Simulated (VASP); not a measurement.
# Zr (P6_3/mmc) in VASP: a series of runs

Zr is run at these levels: PBE; tasks: single point, relaxation of cell and atoms.

All numbers are computed with VASP 6.6.1; they aren't measurements. Logs are shortened: lines on timing, memory, paths and dates and some standing lists are left out, and cuts for length are marked.

### Step 1. The cell of the first run

The structure is hexagonal, space group P6_3/mmc (No. 194). The conventional cell has a = 3.232 Å, b = 3.232 Å, c = 5.170 Å, α = 90.00°, β = 90.00°, γ = 120.00°. Zr (site symmetry -6m2) has 12 Zr at 3.19 to 3.23 Å within 4.2 Å.

### Step 2. Single point, PBE

Input file INCAR:

```
SYSTEM = Zr
PREC = Accurate
ENCUT = 520
EDIFF = 1E-6
ISMEAR = 0
SIGMA = 0.1
LREAL = .False.
LASPH = .True.
NELM = 100
ALGO = Fast
ISIF = 2
LWAVE = .False.
LCHARG = .False.
GGA = PE
NBANDS = 19
```

Input file KPOINTS:

```
Automatic mesh
0
Gamma
  15 15 8
  0 0 0
```

Input file POSCAR:

```
Zr
1.0
    3.2319991287      0.0000000000      0.0000000000
   -1.6159995643      2.7989933505      0.0000000000
    0.0000000000      0.0000000000      5.1700557130
Zr
2
Direct
    0.3333333333      0.6666666667      0.2500000000
    0.6666666667      0.3333333333      0.7500000000
```

Potentials or basis: VASP PAW PBE potentials, release 64 (Zr_sv).

The run is started by

```console
$ cat potpaw_PBE.64/Zr_sv/POTCAR > POTCAR
$ mpirun -np 1 vasp_std > vasp.out
```

OUTCAR:

```text
SYSTEM = Zr
   PREC = Accurate
   ENCUT = 520
   EDIFF = 1E-6
   ISMEAR = 0
   LREAL = .False.
   LASPH = .True.
   NELM = 100
   ISIF = 2
   GGA = PE

 ion  position               nearest neighbor table
   1  0.333  0.667  0.250-   2 3.19   2 3.19   2 3.19   2 3.19   2 3.19   2 3.19
   2  0.667  0.333  0.750-   1 3.19   1 3.19   1 3.19   1 3.19   1 3.19   1 3.19

  LATTYP: Found a hexagonal cell.
 ALAT       =     3.2319991287
 C/A-ratio  =     1.5996463820

  Lattice vectors:

 A1 = (   3.2319991287,   0.0000000000,   0.0000000000)
 A2 = (  -1.6159995643,   2.7989933505,   0.0000000000)
 A3 = (   0.0000000000,   0.0000000000,   5.1700557130)

Analysis of symmetry for initial positions (statically):
=====================================================================
 Subroutine PRICEL returns:
 Original cell was already a primitive cell.

 Routine SETGRP: Setting up the symmetry group for a
 hexagonal supercell.

 Subroutine GETGRP returns: Found 24 space group operations
 (whereof 12 operations were pure point group operations)
 out of a pool of 24 trial point group operations.

The static configuration has the point symmetry D_3d.
 The point group associated with its full space group is D_6h.

Analysis of symmetry for dynamics (positions and initial velocities):
=====================================================================
 Subroutine PRICEL returns:
 Original cell was already a primitive cell.

 Routine SETGRP: Setting up the symmetry group for a
 hexagonal supercell.

 Subroutine GETGRP returns: Found 24 space group operations
 (whereof 12 operations were pure point group operations)
 out of a pool of 24 trial point group operations.

The dynamic configuration has the point symmetry D_3d.
 The point group associated with its full space group is D_6h.

 Subroutine INISYM returns: Found 24 space group operations
 (whereof 12 operations are pure point group operations),
 and found     1 'primitive' translations

----------------------------------------------------------------------------------------

                                     Primitive cell

  volume of cell :      46.7701

  direct lattice vectors                    reciprocal lattice vectors
     3.231999129  0.000000000  0.000000000     0.309406024  0.178635651  0.000000000
    -1.615999564  2.798993350  0.000000000     0.000000000  0.357271302  0.000000000
     0.000000000  0.000000000  5.170055713     0.000000000  0.000000000  0.193421513

  length of vectors
     3.231999129  3.231999129  5.170055713     0.357271302  0.357271302  0.193421513

  position of ions in fractional coordinates (direct lattice)
     0.333333333  0.666666667  0.250000000
     0.666666667  0.333333333  0.750000000

  ion indices of the primitive-cell ions
   primitive index   ion index
                 1           1
                 2           2

----------------------------------------------------------------------------------------

 KPOINTS: Automatic mesh

Automatic generation of k-mesh.
 Grid dimensions read from file:
 generate k-points for:   15   15    8

 Generating k-lattice:

  Cartesian coordinates                     Fractional coordinates (reciprocal lattice)
     0.020627068  0.011909043  0.000000000     0.066666667 -0.000000000  0.000000000
     0.000000000  0.023818087  0.000000000     0.000000000  0.066666667  0.000000000
     0.000000000  0.000000000  0.024177689     0.000000000  0.000000000  0.125000000

  Length of vectors
     0.023818087  0.023818087  0.024177689

  Shift w.r.t. Gamma in fractional coordinates (k-lattice)
     0.000000000  0.000000000  0.000000000

 Subroutine IBZKPT returns following result:
 ===========================================

 Found    135 irreducible k-points:

 Following reciprocal coordinates:
            Coordinates               Weight
  0.000000  0.000000  0.000000      1.000000
  0.066667 -0.000000  0.000000      6.000000
  0.133333  0.000000  0.000000      6.000000
  0.200000  0.000000  0.000000      6.000000
  0.266667  0.000000  0.000000      6.000000
  0.333333  0.000000  0.000000      6.000000
[... 16 lines left out ...]
  0.333333  0.200000  0.000000     12.000000
  0.400000  0.200000  0.000000      6.000000
 [... further k-points ...]
   k-points           NKPTS =    135   k-points in BZ     NKDIM =    135   number of bands    NBANDS=     19
   number of dos      NEDOS =    301   number of ions     NIONS =      2
   total plane-waves  NPLWV =  23040
   dimension x,y,z NGX =    24 NGY =   24 NGZ =   40
   dimension x,y,z NGXF=    48 NGYF=   48 NGZF=   80
   ions per type =               2
   NGX,Y,Z   is equivalent  to a cutoff of  12.34, 12.34, 12.86 a.u.
   NGXF,Y,Z  is equivalent  to a cutoff of  24.69, 24.69, 25.72 a.u.
 SYSTEM =  Zr
   PREC   = accura    normal or accurate (medium, high low for compatibility)
   ISTART =      0    job   : 0-new  1-cont  2-samecut
   ICHARG =      2    charge: 1-file 2-atom 10-const
   ISPIN  =      1    spin polarized calculation?
   LNONCOLLINEAR =      F non collinear calculations
   LSORBIT =      F    spin-orbit coupling
   LASPH  =      T    aspherical Exc in radial PAW
   ENCUT  =  520.0 eV  38.22 Ry    6.18 a.u.   6.01  6.01  9.61*2*pi/ulx,y,z
   NELM   =    100;   NELMIN=  2; NELMDL= -5     # of ELM steps
   EDIFF  = 0.1E-05   stopping-criterion for ELM
   LREAL  =      F    real-space projection
   EDIFFG = 0.1E-04   stopping-criterion for IOM
   NSW    =      0    number of steps for IOM
   IBRION =     -1    ionic relax: 0-MD 1-quasi-New 2-CG
   NFREE  =      0    steps in history (QN), initial steepest desc. (CG)
   ISIF   =      2    stress and relaxation
   ISYM   =      2    0-nonsym 1-usesym 2-fastsym
   POTIM  = 0.5000    time-step for ionic-motion
   TEBEG  =    0.0;   TEEND  =   0.0 temperature during run
   PSTRESS=    0.0 pullay stress
   NELECT =      24.0000    total number of electrons
   NUPDOWN=      -1.0000    fix difference up-down
   EMIN   =  10.00;   EMAX   =-10.00  energy-range for DOS
   EFERMI =   0.00;   METHOD = LEGACY
   ISMEAR =     0;   SIGMA  =   0.10  broadening in eV -4-tet -1-fermi 0-gaus
   EFERMI_NEDOS =   21; number of points for ismear=-14 and -15
   IALGO  =     68    algorithm
   IMIX   =      4    mixing-type and parameters
     AMIX     =   0.40;   BMIX     =  1.00
     AMIX_MAG =   1.60;   BMIX_MAG =  1.00
  volume/ion in A,a.u.               =      23.39       157.81
  Fermi-wavevector in a.u.,A,eV,Ry     =   1.310657  2.476783 23.372393  1.717822
  Thomas-Fermi vector in A             =   2.441172
   LORBIT       =      0    0 simple, 1 ext, 2 COOP (PROOUT), +10 PAW based schemes
   GGA     = PE    functional components
   LHFCALC =     F    Hartree Fock is set to
   AEXX    =    0.0000 exact exchange contribution
   IVDW    =     0    specifies the selected vdW correction
   LEPSILON=     F    determine dielectric tensor
   LRPA    =     F    only Hartree local field effects (RPA)
 non-spin polarized calculation
 RMM-DIIS sequential band-by-band and
 Gauss-broadening in eV      SIGMA  =   0.10
  energy-cutoff  :      520.00
  volume of cell :       46.77
 maximum number of plane-waves:      1284
   NGX = 13   NGY = 13   NGZ = 19

 number of electron      24.0000001 magnetization

 Free energy of the ion-electron system (eV)
  ---------------------------------------------------
  ext. energy  EPLUGINS =         0.00000000
  ---------------------------------------------------
  free energy    TOTEN  =       -17.04598991 eV

  energy without entropy =      -17.03607469  energy(sigma->0) =      -17.04103230

 E-fermi :   8.9648     XC(G=0): -11.0617

 val. band max:        8.9628796666   @ k =   0.1333   0.0000   0.1250
 cond. band min:       8.9666361805   @ k =   0.2667   0.2000   0.5000
 fundamental gap:      0.0037565140
 Fermi energy:         8.9648248062

 k-point     1 :       0.0000    0.0000    0.0000
  band No.  band energies     occupation
      1     -39.9005      2.00000
      2     -39.7514      2.00000
      3     -18.4129      2.00000
      4     -17.5528      2.00000
      5     -17.5528      2.00000
      6     -17.4294      2.00000
[... 11 lines left out ...]
     18      11.1031      0.00000
     19      13.3605      0.00000

 k-point     2 :       0.0667   -0.0000    0.0000
  band No.  band energies     occupation
      1     -39.8955      2.00000
      2     -39.7493      2.00000
      3     -18.3995      2.00000
      4     -17.5830      2.00000
      5     -17.5627      2.00000
      6     -17.4478      2.00000
[... 11 lines left out ...]
     18      10.9928      0.00000
     19      13.4416      0.00000

 k-point     3 :       0.1333    0.0000    0.0000
  band No.  band energies     occupation
      1     -39.8812      2.00000
      2     -39.7434      2.00000
      3     -18.3604      2.00000
      4     -17.6681      2.00000
      5     -17.5899      2.00000
      6     -17.5348      2.00000
[... 11 lines left out ...]
     18      10.9211      0.00000
     19      13.6277      0.00000

 k-point     4 :       0.2000    0.0000    0.0000
  band No.  band energies     occupation
      1     -39.8594      2.00000
      2     -39.7351      2.00000
      3     -18.2991      2.00000
      4     -17.7934      2.00000
      5     -17.6589      2.00000
      6     -17.6284      2.00000
[... 407 lines left out ...]
     18      13.7804      0.00000
     19      14.4294      0.00000

 k-point    23 :       0.3333    0.2000    0.0000
  band No.  band energies     occupation
      1     -39.7588      2.00000
      2     -39.7187      2.00000
      3     -18.1508      2.00000
      4     -18.0157      2.00000
      5     -17.9570      2.00000
      6     -17.8558      2.00000
[... 11 lines left out ...]
     18      13.7588      0.00000
     19      15.1159      0.00000

 k-point    24 :       0.4000    0.2000    0.0000
  band No.  band energies     occupation
      1     -39.7509      2.00000
      2     -39.7207      2.00000
      3     -18.1720      2.00000
      4     -18.0104      2.00000
      5     -17.9210      2.00000
      6     -17.8861      2.00000
[... 11 lines left out ...]
     18      13.7571      0.00000
     19      15.3351      0.00000

 [... further k-points ...]

------------------------ aborting loop because EDIFF is reached ----------------------------------------

  FORCE on cell =-STRESS in cart. coord.  units (eV):
  Direction    XX          YY          ZZ          XY          YZ          ZX
  --------------------------------------------------------------------------------------
  -------------------------------------------------------------------------------------
  Total        0.0002684      0.0002684      0.0058980      0.0000000      0.0000000      0.0000000
  in kB        0.0091935      0.0091935      0.2020432      0.0000000      0.0000000      0.0000000
  external PRESSURE =       0.0734768 kB  Pullay stress =       0.0000000 kB

 VOLUME and BASIS-vectors are now :
 -----------------------------------------------------------------------------
  energy-cutoff  :      520.00
  volume of cell :       46.77
      direct lattice vectors                 reciprocal lattice vectors
     3.231999129  0.000000000  0.000000000     0.309406024  0.178635651  0.000000000
    -1.615999564  2.798993350  0.000000000     0.000000000  0.357271302  0.000000000
     0.000000000  0.000000000  5.170055713     0.000000000  0.000000000  0.193421513

 POSITION                                       TOTAL-FORCE (eV/Angst)
 -----------------------------------------------------------------------------------
     -0.00000      1.86600      1.29251         0.000000      0.000000      0.000000
      1.61600      0.93300      3.87754        -0.000000     -0.000000      0.000000
 -----------------------------------------------------------------------------------
    total drift:                                0.000000     -0.000000      0.000000

  FREE ENERGIE OF THE ION-ELECTRON SYSTEM (eV)
  ---------------------------------------------------
  free  energy   TOTEN  =       -17.0459899096 eV

  energy  without entropy=      -17.0360746925  energy(sigma->0) =      -17.04103230
```

Wall time 2 min (1 thread of AMD EPYC 7R13 (Zen 3), shared host); peak memory 0.18 GiB.

What came out:

| Item | Value |
| --- | --- |
| Free energy | -17.0460 eV |
| Pressure | 0.0 GPa |
| Band gap on the k mesh | zero (bands 12 and 13 overlap by 1.18 eV) |

### Step 3. Relaxation of cell and atoms, PBE

This run uses another cell than the first one, of 23.28 Å³/atom.

Input file INCAR:

```
SYSTEM = Zr
  ALGO = Fast
  EDIFF = 1E-6
  EDIFFG = -0.002
  ENCUT = 600
  GGA = PE
  IBRION = 2
  ISIF = 3
  ISMEAR = 0
  LASPH = .True.
  LCHARG = .False.
  LREAL = .False.
  LWAVE = .False.
  NELM = 80
  NSW = 100
  PREC = Accurate
  SIGMA = 0.1
```

Input file KPOINTS:

```
k-points
0
Gamma
  15 15 8
  0 0 0
```

Input file POSCAR:

```
Zr
1.0
    3.2320000000      0.0000000000      0.0000000000
   -1.6160000000      2.7989941050      0.0000000000
    0.0000000000      0.0000000000      5.1470000000
Zr
2
Direct
    0.3333333333      0.6666666667      0.2500000000
    0.6666666667      0.3333333333      0.7500000000
```

Potentials or basis: VASP PAW PBE potentials, release 64 (Zr_sv).

The run is started by

```console
$ cat potpaw_PBE.64/Zr_sv/POTCAR > POTCAR
$ mpirun -np 1 vasp_std > vasp.out
```

Wall time 5.9 min (1 thread of AMD EPYC 7R13 (Zen 3), shared host); peak memory 0.22 GiB.

The run converged. Its results:

```
Free energy                           : -17.0460 eV
Relaxed volume                        : 23.40 Å³/atom
Relaxed cell                          : a = 3.233 Å, b = 3.233 Å, c = 5.169 Å, α = 90.00°, β = 90.00°, γ = 120.00°
Space group after relaxing (to 0.1 Å) : P6_3/mmc (No. 194)
Energy gained by relaxing             : 0.3 meV/atom
Ionic steps                           : 4
Pressure after relaxing               : 0.0 GPa
Band gap on the k mesh                : zero (bands 12 and 13 overlap by 1.18 eV)
```

The path:
```
step  energy change (eV)  largest force (eV/Å)  pressure (GPa)  volume (Å³)
   1              0.0000                0.0000            0.47        46.56
   2             -0.0002                0.0000           -0.50        47.03
   3             -0.0005                0.0000           -0.06        46.82
   4             -0.0005                0.0000            0.00        46.79
```

Final structure:
```yaml
crystal:
  lattice:
    - [3.23298, 0.00000, 0.00000]
    - [-1.61649, 2.79984, 0.00000]
    - [0.00000, 0.00000, 5.16937]
  atoms:
    - { symbol: Zr, position: [0.33333, 0.66667, 0.25000] }
    - { symbol: Zr, position: [0.66667, 0.33333, 0.75000] }
```

Levels at points of the mesh, in eV from the Fermi level:
```csv
k point,band 10,band 11,band 12,band 13,band 14,band 15
"(0.00, 0.00, 0.00)",-3.04,0.85,0.85,0.96,1.10,1.53
"(0.00, 0.00, 0.50)",-3.98,0.01,0.01,0.76,0.76,0.76
```
